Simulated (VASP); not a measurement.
# Si (Fd-3m) in VASP: single point with PBE

Aim: the single point of Si with PBE.

Everything below comes from runs of VASP 6.6.1. Logs are shortened: lines on timing, memory, paths and dates and some standing lists are left out, and cuts for length are marked.

## Step 1: The cell of the first run

It takes space group Fd-3m (No. 227, cubic). The conventional cell has a = 5.470 Å, b = 5.470 Å, c = 5.470 Å, α = 90.00°, β = 90.00°, γ = 90.00°. Within 3.1 Å of Si (site symmetry -43m) lie 4 Si at 2.37 Å.

## Step 2: Single point, PBE, collinear spin

INCAR reads:

```
SYSTEM = Si
PREC = Accurate
ENCUT = 500
EDIFF = 1E-6
ISMEAR = 0
SIGMA = 0.02
LREAL = .FALSE.
LASPH = .TRUE.
NELM = 200
ALGO = Normal
ISIF = 2
LWAVE = .FALSE.
LCHARG = .FALSE.
ISPIN = 2
MAGMOM = 2 2
LORBIT = 11
GGA = PE
NBANDS = 15
GGA_COMPAT = .FALSE.
```

KPOINTS reads:

```
regular mesh
0
G
  8 8 8
  0 0 0
```

POSCAR reads:

```
Si
1.0
    0.0000000000      2.7350468812      2.7350468812
    2.7350468812      0.0000000000      2.7350468812
    2.7350468812      2.7350468812      0.0000000000
Si
2
Direct
    0.7500000000      0.7500000000      0.7500000000
    0.5000000000      0.5000000000      0.5000000000
```

Potentials or basis: VASP PAW PBE potentials, release 64 (Si).

Started as:

```console
cat potpaw_PBE.64/Si/POTCAR > POTCAR
mpirun -np 1 vasp_std > vasp.out
```

OUTCAR:

```text
SYSTEM = Si
   PREC = Accurate
   ENCUT = 500
   EDIFF = 1E-6
   ISMEAR = 0
   LREAL = .FALSE.
   LASPH = .TRUE.
   NELM = 200
   ISIF = 2
   ISPIN = 2
   LORBIT = 11
   GGA = PE

 ion  position               nearest neighbor table
   1  0.750  0.750  0.750-   2 2.37   2 2.37   2 2.37   2 2.37
   2  0.500  0.500  0.500-   1 2.37   1 2.37   1 2.37   1 2.37

  LATTYP: Found a face centered cubic cell.
 ALAT       =     5.4700937624

  Lattice vectors:

 A1 = (   0.0000000000,   2.7350468812,   2.7350468812)
 A2 = (   2.7350468812,   0.0000000000,   2.7350468812)
 A3 = (   2.7350468812,   2.7350468812,   0.0000000000)

Analysis of symmetry for initial positions (statically):
=====================================================================
 Subroutine PRICEL returns:
 Original cell was already a primitive cell.

 Routine SETGRP: Setting up the symmetry group for a
 face centered cubic supercell.

 Subroutine GETGRP returns: Found 48 space group operations
 (whereof 24 operations were pure point group operations)
 out of a pool of 48 trial point group operations.

The static configuration has the point symmetry T_d .
 The point group associated with its full space group is O_h .

Analysis of symmetry for dynamics (positions and initial velocities):
=====================================================================
 Subroutine PRICEL returns:
 Original cell was already a primitive cell.

 Routine SETGRP: Setting up the symmetry group for a
 face centered cubic supercell.

 Subroutine GETGRP returns: Found 48 space group operations
 (whereof 24 operations were pure point group operations)
 out of a pool of 48 trial point group operations.

The dynamic configuration has the point symmetry T_d .
 The point group associated with its full space group is O_h .

Analysis of structural, dynamic, and magnetic symmetry:
=====================================================================
 Subroutine PRICEL returns:
 Original cell was already a primitive cell.

 Routine SETGRP: Setting up the symmetry group for a
 face centered cubic supercell.

 Subroutine GETGRP returns: Found 48 space group operations
 (whereof 24 operations were pure point group operations)
 out of a pool of 48 trial point group operations.

The overall configuration has the point symmetry T_d .
 The point group associated with its full space group is O_h .

 Subroutine INISYM returns: Found 48 space group operations
 (whereof 24 operations are pure point group operations),
 and found     1 'primitive' translations

----------------------------------------------------------------------------------------

                                     Primitive cell

  volume of cell :      40.9189

  direct lattice vectors                    reciprocal lattice vectors
     0.000000000  2.735046881  2.735046881    -0.182812223  0.182812223  0.182812223
     2.735046881  0.000000000  2.735046881     0.182812223 -0.182812223  0.182812223
     2.735046881  2.735046881  0.000000000     0.182812223  0.182812223 -0.182812223

  length of vectors
     3.867940393  3.867940393  3.867940393     0.316640058  0.316640058  0.316640058

  position of ions in fractional coordinates (direct lattice)
     0.750000000  0.750000000  0.750000000
     0.500000000  0.500000000  0.500000000

  ion indices of the primitive-cell ions
   primitive index   ion index
                 1           1
                 2           2

----------------------------------------------------------------------------------------

 KPOINTS: regular mesh

Automatic generation of k-mesh.
 Grid dimensions read from file:
 generate k-points for:    8    8    8

 Generating k-lattice:

  Cartesian coordinates                     Fractional coordinates (reciprocal lattice)
    -0.022851528  0.022851528  0.022851528     0.125000000  0.000000000  0.000000000
     0.022851528 -0.022851528  0.022851528     0.000000000  0.125000000  0.000000000
     0.022851528  0.022851528 -0.022851528     0.000000000  0.000000000  0.125000000

  Length of vectors
     0.039580007  0.039580007  0.039580007

  Shift w.r.t. Gamma in fractional coordinates (k-lattice)
     0.000000000  0.000000000  0.000000000
[... 41 lines left out ...]
 SYSTEM =  Si
   PREC   = accura    normal or accurate (medium, high low for compatibility)
   ISTART =      0    job   : 0-new  1-cont  2-samecut
   ICHARG =      2    charge: 1-file 2-atom 10-const
   ISPIN  =      2    spin polarized calculation?
   LNONCOLLINEAR =      F non collinear calculations
   LSORBIT =      F    spin-orbit coupling
   LASPH  =      T    aspherical Exc in radial PAW
   ENCUT  =  500.0 eV  36.75 Ry    6.06 a.u.   7.05  7.05  7.05*2*pi/ulx,y,z
   NELM   =    200;   NELMIN=  2; NELMDL= -5     # of ELM steps
   EDIFF  = 0.1E-05   stopping-criterion for ELM
   LREAL  =      F    real-space projection
   EDIFFG = 0.1E-04   stopping-criterion for IOM
   NSW    =      0    number of steps for IOM
   IBRION =     -1    ionic relax: 0-MD 1-quasi-New 2-CG
   NFREE  =      0    steps in history (QN), initial steepest desc. (CG)
   ISIF   =      2    stress and relaxation
   ISYM   =      2    0-nonsym 1-usesym 2-fastsym
   POTIM  = 0.5000    time-step for ionic-motion
   TEBEG  =    0.0;   TEEND  =   0.0 temperature during run
   PSTRESS=    0.0 pullay stress
   NELECT =       8.0000    total number of electrons
   NUPDOWN=      -1.0000    fix difference up-down
   EMIN   =  10.00;   EMAX   =-10.00  energy-range for DOS
   EFERMI =   0.00;   METHOD = LEGACY
   ISMEAR =     0;   SIGMA  =   0.02  broadening in eV -4-tet -1-fermi 0-gaus
   EFERMI_NEDOS =   21; number of points for ismear=-14 and -15
   IALGO  =     38    algorithm
   IMIX   =      4    mixing-type and parameters
     AMIX     =   0.40;   BMIX     =  1.00
     AMIX_MAG =   1.60;   BMIX_MAG =  1.00
  volume/ion in A,a.u.               =      20.46       138.07
  Fermi-wavevector in a.u.,A,eV,Ry     =   0.950160  1.795542 12.283393  0.902804
  Thomas-Fermi vector in A             =   2.078511
   LORBIT       =     11    0 simple, 1 ext, 2 COOP (PROOUT), +10 PAW based schemes
   GGA     = PE    functional components
   LHFCALC =     F    Hartree Fock is set to
   AEXX    =    0.0000 exact exchange contribution
   IVDW    =     0    specifies the selected vdW correction
   LEPSILON=     F    determine dielectric tensor
   LRPA    =     F    only Hartree local field effects (RPA)
 spin polarized calculation
 Gauss-broadening in eV      SIGMA  =   0.02
  energy-cutoff  :      500.00
  volume of cell :       40.92
 maximum number of plane-waves:      1056
   NGX = 15   NGY = 15   NGZ = 15

 number of electron       8.0000000 magnetization      -0.0010839

 number of electron       8.0000000 magnetization       0.0000176

 Free energy of the ion-electron system (eV)
  ---------------------------------------------------
  ext. energy  EPLUGINS =         0.00000000
  ---------------------------------------------------
  free energy    TOTEN  =       -10.84606309 eV

  energy without entropy =      -10.84606309  energy(sigma->0) =      -10.84606309

 E-fermi :   5.7681     XC(G=0):  -9.3235

 val. band max:        5.6100619426   @ k =   0.0000   0.0000   0.0000
 cond. band min:       6.2612368616   @ k =   0.3750   0.3750   0.0000
 fundamental gap:      0.6511749190
 Fermi energy:         5.7680959322

 spin component 1

 k-point     1 :       0.0000    0.0000    0.0000
  band No.  band energies     occupation
      1      -6.1998      1.00000
      2       5.6101      1.00000
      3       5.6101      1.00000
      4       5.6101      1.00000
      5       8.1661      0.00000
      6       8.1661      0.00000
      7       8.1661      0.00000
      8       8.7355      0.00000
      9      13.3181      0.00000
     10      13.3181      0.00000
     11      13.4847      0.00000
     12      16.7891      0.00000
     13      16.7891      0.00000
     14      16.7891      0.00000
[... 403 lines left out ...]
      4       3.5009      1.00000
      5       8.6321      0.00000
      6       8.7566      0.00000
      7      11.4546      0.00000
      8      12.6745      0.00000
      9      12.9141      0.00000
     10      16.1153      0.00000
     11      17.1585      0.00000
     12      17.8802      0.00000
     13      20.8883      0.00000
     14      21.0032      0.00000
     15      23.5175      0.00000

 [... further k-points ...]

 spin component 2

 k-point     1 :       0.0000    0.0000    0.0000
  band No.  band energies     occupation
      1      -6.1998      1.00000
      2       5.6101      1.00000
      3       5.6101      1.00000
      4       5.6101      1.00000
      5       8.1661      0.00000
      6       8.1661      0.00000
      7       8.1661      0.00000
      8       8.7355      0.00000
      9      13.3182      0.00000
     10      13.3182      0.00000
     11      13.4845      0.00000
     12      16.7891      0.00000
     13      16.7891      0.00000
     14      16.7891      0.00000
[... 403 lines left out ...]
      4       3.5009      1.00000
      5       8.6321      0.00000
      6       8.7566      0.00000
      7      11.4546      0.00000
      8      12.6745      0.00000
      9      12.9142      0.00000
     10      16.1153      0.00000
     11      17.1585      0.00000
     12      17.8801      0.00000
     13      20.8883      0.00000
     14      21.0032      0.00000
     15      23.5175      0.00000

 [... further k-points ...]

------------------------ aborting loop because EDIFF is reached ----------------------------------------

  FORCE on cell =-STRESS in cart. coord.  units (eV):
  Direction    XX          YY          ZZ          XY          YZ          ZX
  --------------------------------------------------------------------------------------
  -------------------------------------------------------------------------------------
  Total       -0.0175066     -0.0175066     -0.0175066      0.0000000      0.0000000     -0.0000000
  in kB       -0.6854692     -0.6854692     -0.6854692      0.0000000      0.0000000     -0.0000000
  external PRESSURE =      -0.6854692 kB  Pullay stress =       0.0000000 kB

 VOLUME and BASIS-vectors are now :
 -----------------------------------------------------------------------------
  energy-cutoff  :      500.00
  volume of cell :       40.92
      direct lattice vectors                 reciprocal lattice vectors
     0.000000000  2.735046881  2.735046881    -0.182812223  0.182812223  0.182812223
     2.735046881  0.000000000  2.735046881     0.182812223 -0.182812223  0.182812223
     2.735046881  2.735046881  0.000000000     0.182812223  0.182812223 -0.182812223

 POSITION                                       TOTAL-FORCE (eV/Angst)
 -----------------------------------------------------------------------------------
      4.10257      4.10257      4.10257        -0.000000     -0.000000     -0.000000
      2.73505      2.73505      2.73505         0.000000      0.000000      0.000000
 -----------------------------------------------------------------------------------
    total drift:                                0.000000      0.000000     -0.000000

  FREE ENERGIE OF THE ION-ELECTRON SYSTEM (eV)
  ---------------------------------------------------
  free  energy   TOTEN  =       -10.8460630949 eV

  energy  without entropy=      -10.8460630949  energy(sigma->0) =      -10.84606309

 total charge

# of ion       s       p       d       tot
------------------------------------------
    1        0.750   0.928   0.000   1.678
    2        0.750   0.928   0.000   1.678
--------------------------------------------------
tot          1.501   1.856   0.000   3.357

 magnetization (x)

# of ion       s       p       d       tot
------------------------------------------
    1       -0.000   0.000   0.000   0.000
    2       -0.000   0.000   0.000   0.000
--------------------------------------------------
tot         -0.000   0.000   0.000   0.000
```

It took 52 s on 1 thread of Intel Xeon 8259CL, shared host; peak memory 0.17 GiB.

Results:

| Quantity | Value |
| --- | --- |
| Free energy | -10.8461 eV |
| Pressure | -0.1 GPa |
| Band gap on the k mesh | 0.65 eV (least direct gap 2.56 eV) |
| Net moment | 0.00 μB per cell |
| Valence electrons inside the program's atomic spheres | Si 1.68 |

A k mesh can miss the band edges.
